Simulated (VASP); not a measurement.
# AlCo (P4/mmm) in VASP: further runs

The runs below take AlCo through single point, with PBE.

All numbers are computed with VASP 6.6.1; they aren't measurements. Logs are shortened: lines on timing, memory, paths and dates and some standing lists are left out, and cuts for length are marked.

## 1. The cell of the first run

It takes space group P4/mmm (No. 123, tetragonal). The conventional cell has a = 2.766 Å, b = 2.766 Å, c = 2.852 Å, α = 90.00°, β = 90.00°, γ = 90.00°. Within 3.2 Å of Al (site symmetry 4/mmm) lie 8 Co at 2.42 Å and 6 Al at 2.77 to 2.85 Å. Co (site symmetry 4/mmm) has 8 Al at 2.42 Å and 6 Co at 2.77 to 2.85 Å within 3.2 Å.

## 2. Single point, PBE (strain -0.0300 x Voigt [1, 1, 0, 0, 0, 0])

Input file INCAR:

```
PREC = Accurate
ENCUT = 520
EDIFF = 1E-7
ISMEAR = 0
SIGMA = 0.15
LREAL = False
LASPH = True
NELM = 60
ALGO = Fast
ISIF = 2
LWAVE = False
LCHARG = False
GGA = PE
NBANDS = 13
```

Input file KPOINTS:

```
Automatic mesh
0
Gamma
  22 22 22
```

Input file POSCAR:

```
AlCo
1.0
    2.7663453371      0.0000000000      0.0000000000
    0.0000000000      2.7663453371      0.0000000000
    0.0000000000      0.0000000000      2.8519024094
Al Co
1 1
Direct
    0.0000000000      0.0000000000      0.0000000000
    0.5000000000      0.5000000000      0.5000000000
```

Potentials or basis: VASP PAW PBE potentials, release 64 (Al, Co).

The run is started by

```bash
> cat potpaw_PBE.64/Al/POTCAR potpaw_PBE.64/Co/POTCAR > POTCAR
> mpirun -np 1 vasp_std > vasp.out
```

OUTCAR:

```text
PREC = Accurate
   ENCUT = 520
   EDIFF = 1E-7
   ISMEAR = 0
   LREAL = False
   LASPH = True
   NELM = 60
   ISIF = 2
   GGA = PE

 ion  position               nearest neighbor table
   1  0.000  0.000  0.000-   2 2.42   2 2.42   2 2.42   2 2.42   2 2.42   2 2.42   2 2.42   2 2.42

   2  0.500  0.500  0.500-   1 2.42   1 2.42   1 2.42   1 2.42   1 2.42   1 2.42   1 2.42   1 2.42

  LATTYP: Found a simple tetragonal cell.
 ALAT       =     2.7663453371
 C/A-ratio  =     1.0309278351

  Lattice vectors:

 A1 = (   2.7663453371,   0.0000000000,   0.0000000000)
 A2 = (   0.0000000000,   2.7663453371,   0.0000000000)
 A3 = (   0.0000000000,   0.0000000000,   2.8519024094)

Analysis of symmetry for initial positions (statically):
=====================================================================
 Subroutine PRICEL returns:
 Original cell was already a primitive cell.

 Routine SETGRP: Setting up the symmetry group for a
 simple tetragonal supercell.

 Subroutine GETGRP returns: Found 16 space group operations
 (whereof 16 operations were pure point group operations)
 out of a pool of 16 trial point group operations.

The static configuration has the point symmetry D_4h.

Analysis of symmetry for dynamics (positions and initial velocities):
=====================================================================
 Subroutine PRICEL returns:
 Original cell was already a primitive cell.

 Routine SETGRP: Setting up the symmetry group for a
 simple tetragonal supercell.

 Subroutine GETGRP returns: Found 16 space group operations
 (whereof 16 operations were pure point group operations)
 out of a pool of 16 trial point group operations.

The dynamic configuration has the point symmetry D_4h.

 Subroutine INISYM returns: Found 16 space group operations
 (whereof 16 operations are pure point group operations),
 and found     1 'primitive' translations

----------------------------------------------------------------------------------------

                                     Primitive cell

  volume of cell :      21.8247

  direct lattice vectors                    reciprocal lattice vectors
     2.766345337  0.000000000  0.000000000     0.361487767  0.000000000  0.000000000
     0.000000000  2.766345337  0.000000000     0.000000000  0.361487767  0.000000000
     0.000000000  0.000000000  2.851902409     0.000000000  0.000000000  0.350643134

  length of vectors
     2.766345337  2.766345337  2.851902409     0.361487767  0.361487767  0.350643134

  position of ions in fractional coordinates (direct lattice)
     0.000000000  0.000000000  0.000000000
     0.500000000  0.500000000  0.500000000

  ion indices of the primitive-cell ions
   primitive index   ion index
                 1           1
                 2           2

----------------------------------------------------------------------------------------

 KPOINTS: Automatic mesh

Automatic generation of k-mesh.
 Grid dimensions read from file:
 generate k-points for:   22   22   22

 Generating k-lattice:

  Cartesian coordinates                     Fractional coordinates (reciprocal lattice)
     0.016431262  0.000000000  0.000000000     0.045454545  0.000000000  0.000000000
     0.000000000  0.016431262  0.000000000     0.000000000  0.045454545  0.000000000
     0.000000000  0.000000000  0.015938324     0.000000000  0.000000000  0.045454545

  Length of vectors
     0.016431262  0.016431262  0.015938324

  Shift w.r.t. Gamma in fractional coordinates (k-lattice)
     0.000000000  0.000000000  0.000000000

 Subroutine IBZKPT returns following result:
 ===========================================

 Found    936 irreducible k-points:

 Following reciprocal coordinates:
            Coordinates               Weight
  0.000000  0.000000  0.000000      1.000000
  0.045455  0.000000  0.000000      4.000000
  0.090909  0.000000  0.000000      4.000000
  0.136364  0.000000  0.000000      4.000000
  0.181818  0.000000  0.000000      4.000000
  0.227273  0.000000  0.000000      4.000000
[... 16 lines left out ...]
  0.500000  0.045455  0.000000      4.000000
  0.090909  0.090909  0.000000      4.000000
 [... further k-points ...]
   k-points           NKPTS =    936   k-points in BZ     NKDIM =    936   number of bands    NBANDS=     13
   number of dos      NEDOS =    301   number of ions     NIONS =      2
   total plane-waves  NPLWV =  13824
   dimension x,y,z NGX =    24 NGY =   24 NGZ =   24
   dimension x,y,z NGXF=    48 NGYF=   48 NGZF=   48
   ions per type =               1   1
   NGX,Y,Z   is equivalent  to a cutoff of  14.42, 14.42, 13.99 a.u.
   NGXF,Y,Z  is equivalent  to a cutoff of  28.85, 28.85, 27.98 a.u.
 SYSTEM =  unknown system
   PREC   = accura    normal or accurate (medium, high low for compatibility)
   ISTART =      0    job   : 0-new  1-cont  2-samecut
   ICHARG =      2    charge: 1-file 2-atom 10-const
   ISPIN  =      1    spin polarized calculation?
   LNONCOLLINEAR =      F non collinear calculations
   LSORBIT =      F    spin-orbit coupling
   LASPH  =      T    aspherical Exc in radial PAW
   ENCUT  =  520.0 eV  38.22 Ry    6.18 a.u.   5.14  5.14  5.30*2*pi/ulx,y,z
   NELM   =     60;   NELMIN=  2; NELMDL= -5     # of ELM steps
   EDIFF  = 0.1E-06   stopping-criterion for ELM
   LREAL  =      F    real-space projection
   EDIFFG = 0.1E-05   stopping-criterion for IOM
   NSW    =      0    number of steps for IOM
   IBRION =     -1    ionic relax: 0-MD 1-quasi-New 2-CG
   NFREE  =      0    steps in history (QN), initial steepest desc. (CG)
   ISIF   =      2    stress and relaxation
   ISYM   =      2    0-nonsym 1-usesym 2-fastsym
   POTIM  = 0.5000    time-step for ionic-motion
   TEBEG  =    0.0;   TEEND  =   0.0 temperature during run
   PSTRESS=    0.0 pullay stress
   NELECT =      12.0000    total number of electrons
   NUPDOWN=      -1.0000    fix difference up-down
   EMIN   =  10.00;   EMAX   =-10.00  energy-range for DOS
   EFERMI =   0.00;   METHOD = LEGACY
   ISMEAR =     0;   SIGMA  =   0.15  broadening in eV -4-tet -1-fermi 0-gaus
   EFERMI_NEDOS =   21; number of points for ismear=-14 and -15
   IALGO  =     68    algorithm
   IMIX   =      4    mixing-type and parameters
     AMIX     =   0.40;   BMIX     =  1.00
     AMIX_MAG =   1.60;   BMIX_MAG =  1.00
  volume/ion in A,a.u.               =      10.91        73.64
  Fermi-wavevector in a.u.,A,eV,Ry     =   1.341177  2.534457 24.473558  1.798756
  Thomas-Fermi vector in A             =   2.469431
   LORBIT       =      0    0 simple, 1 ext, 2 COOP (PROOUT), +10 PAW based schemes
   GGA     = PE    functional components
   LHFCALC =     F    Hartree Fock is set to
   AEXX    =    0.0000 exact exchange contribution
   IVDW    =     0    specifies the selected vdW correction
   LEPSILON=     F    determine dielectric tensor
   LRPA    =     F    only Hartree local field effects (RPA)
 non-spin polarized calculation
 RMM-DIIS sequential band-by-band and
 Gauss-broadening in eV      SIGMA  =   0.15
  energy-cutoff  :      520.00
  volume of cell :       21.82
 maximum number of plane-waves:       604
 NGX is ok and might be reduce to    24
   NGX = 11   NGY = 11   NGZ = 11

 number of electron      12.0000003 magnetization

 Free energy of the ion-electron system (eV)
  ---------------------------------------------------
  ext. energy  EPLUGINS =         0.00000000
  ---------------------------------------------------
  free energy    TOTEN  =       -11.93563355 eV

  energy without entropy =      -11.92636204  energy(sigma->0) =      -11.93099779

 E-fermi :  11.3537     XC(G=0): -12.5546

 val. band max:       11.3459329842   @ k =   0.5000   0.4091   0.0455
 cond. band min:      11.3546108744   @ k =   0.2727   0.0000   0.5000
 fundamental gap:      0.0086778902
 Fermi energy:        11.3536803470

 k-point     1 :       0.0000    0.0000    0.0000
  band No.  band energies     occupation
      1      -0.0947      2.00000
      2       8.1232      2.00000
      3       8.1819      2.00000
      4      10.4388      2.00000
      5      10.4388      2.00000
      6      10.5549      2.00000
      7      16.9005      0.00000
      8      18.0475      0.00000
      9      18.0475      0.00000
     10      20.2282      0.00000
     11      20.4696      0.00000
     12      27.7544      0.00000
     13      33.5248      0.00000

 k-point     2 :       0.0455    0.0000    0.0000
  band No.  band energies     occupation
      1      -0.0530      2.00000
      2       8.1323      2.00000
      3       8.1846      2.00000
      4      10.4117      2.00000
      5      10.4415      2.00000
      6      10.5319      2.00000
      7      16.9618      0.00000
      8      17.5409      0.00000
      9      18.1046      0.00000
     10      20.2588      0.00000
     11      20.9006      0.00000
     12      27.8940      0.00000
     13      32.9329      0.00000

 k-point     3 :       0.0909    0.0000    0.0000
  band No.  band energies     occupation
      1       0.0719      2.00000
      2       8.1468      2.00000
      3       8.2004      2.00000
      4      10.3347      2.00000
      5      10.4493      2.00000
      6      10.4662      2.00000
      7      16.5567      0.00000
      8      17.1419      0.00000
      9      18.2730      0.00000
     10      20.2479      0.00000
     11      21.7565      0.00000
     12      28.3196      0.00000
     13      31.8150      0.00000
[... 305 lines left out ...]
 k-point    23 :       0.5000    0.0455    0.0000
  band No.  band energies     occupation
      1       4.5332      2.00000
      2       4.5424      2.00000
      3       8.8292      2.00000
      4       9.3859      2.00000
      5       9.5989      2.00000
      6      10.5504      2.00000
      7      11.6980      0.00117
      8      19.7409      0.00000
      9      21.7439      0.00000
     10      22.3401      0.00000
     11      23.2049      0.00000
     12      23.9666      0.00000
     13      27.4589      0.00000

 k-point    24 :       0.0909    0.0909    0.0000
  band No.  band energies     occupation
      1       0.2375      2.00000
      2       8.1939      2.00000
      3       8.2016      2.00000
      4      10.3191      2.00000
      5      10.3687      2.00000
      6      10.3747      2.00000
      7      16.4404      0.00000
      8      17.0933      0.00000
      9      17.3800      0.00000
     10      20.8117      0.00000
     11      22.6021      0.00000
     12      28.7989      0.00000
     13      30.9605      0.00000

 [... further k-points ...]

------------------------ aborting loop because EDIFF is reached ----------------------------------------

  FORCE on cell =-STRESS in cart. coord.  units (eV):
  Direction    XX          YY          ZZ          XY          YZ          ZX
  --------------------------------------------------------------------------------------
  -------------------------------------------------------------------------------------
  Total        1.8970365      1.8970365      1.2038548      0.0000000      0.0000000      0.0000000
  in kB      139.2639890    139.2639890     88.3765913      0.0000000      0.0000000      0.0000000
  external PRESSURE =     122.3015231 kB  Pullay stress =       0.0000000 kB

 VOLUME and BASIS-vectors are now :
 -----------------------------------------------------------------------------
  energy-cutoff  :      520.00
  volume of cell :       21.82
      direct lattice vectors                 reciprocal lattice vectors
     2.766345337  0.000000000  0.000000000     0.361487767  0.000000000  0.000000000
     0.000000000  2.766345337  0.000000000     0.000000000  0.361487767  0.000000000
     0.000000000  0.000000000  2.851902409     0.000000000  0.000000000  0.350643134

 POSITION                                       TOTAL-FORCE (eV/Angst)
 -----------------------------------------------------------------------------------
      0.00000      0.00000      0.00000         0.000000      0.000000      0.000000
      1.38317      1.38317      1.42595         0.000000      0.000000      0.000000
 -----------------------------------------------------------------------------------
    total drift:                                0.000000      0.000000     -0.000000

  FREE ENERGIE OF THE ION-ELECTRON SYSTEM (eV)
  ---------------------------------------------------
  free  energy   TOTEN  =       -11.9356335482 eV

  energy  without entropy=      -11.9263620403  energy(sigma->0) =      -11.93099779
```

Run time: 3.8 min. Hardware: 1 thread of AMD EPYC 7R13 (Zen 3), shared host; peak memory 0.35 GiB.

What came out:

```yaml
Free_energy: -11.9356 eV
Pressure: 12.2 GPa
Band_gap_on_the_k_mesh: zero (bands 6 and 7 overlap by 2.60 eV)
```

Stress tensor (GPa, compression positive):
```
13.93  0.00  0.00
 0.00 13.93  0.00
 0.00  0.00  8.84
```

Levels at points of the mesh, in eV from the Fermi level:
| k point | band 2 | band 3 | band 4 | band 5 | band 6 | band 7 | band 8 | band 9 | band 10 | band 11 |
| --- | --- | --- | --- | --- | --- | --- | --- | --- | --- | --- |
| (0.00, 0.00, 0.00) | -3.23 | -3.17 | -0.91 | -0.91 | -0.80 | 5.55 | 6.69 | 6.69 | 8.87 | 9.12 |
| (0.50, 0.00, 0.00) | -6.83 | -2.54 | -1.97 | -1.74 | -0.78 | 0.35 | 8.48 | 10.32 | 11.37 | 11.84 |
| (0.50, 0.50, 0.00) | -3.22 | -2.62 | -2.62 | -1.72 | -1.72 | -0.15 | 2.84 | 4.04 | 12.96 | 15.89 |
| (0.00, 0.00, 0.50) | -6.96 | -2.59 | -1.75 | -1.75 | -0.70 | 0.05 | 8.51 | 11.28 | 11.28 | 12.41 |
| (0.50, 0.00, 0.50) | -3.28 | -2.93 | -2.74 | -1.56 | -1.53 | -0.26 | 2.56 | 3.74 | 13.76 | 16.45 |
| (0.50, 0.50, 0.50) | -4.19 | -4.19 | -0.24 | -0.12 | 2.34 | 2.47 | 2.47 | 4.71 | 5.56 | 5.56 |

Caveat: the cell differs from its parent crystal (strain -0.0300 x Voigt [1, 1, 0, 0, 0, 0]); the cell stands under pressure; the run has no spin polarisation. Spin polarisation is off, so any magnetic state and its effect on volume and gap are missing.

[end of part 1 of 2]
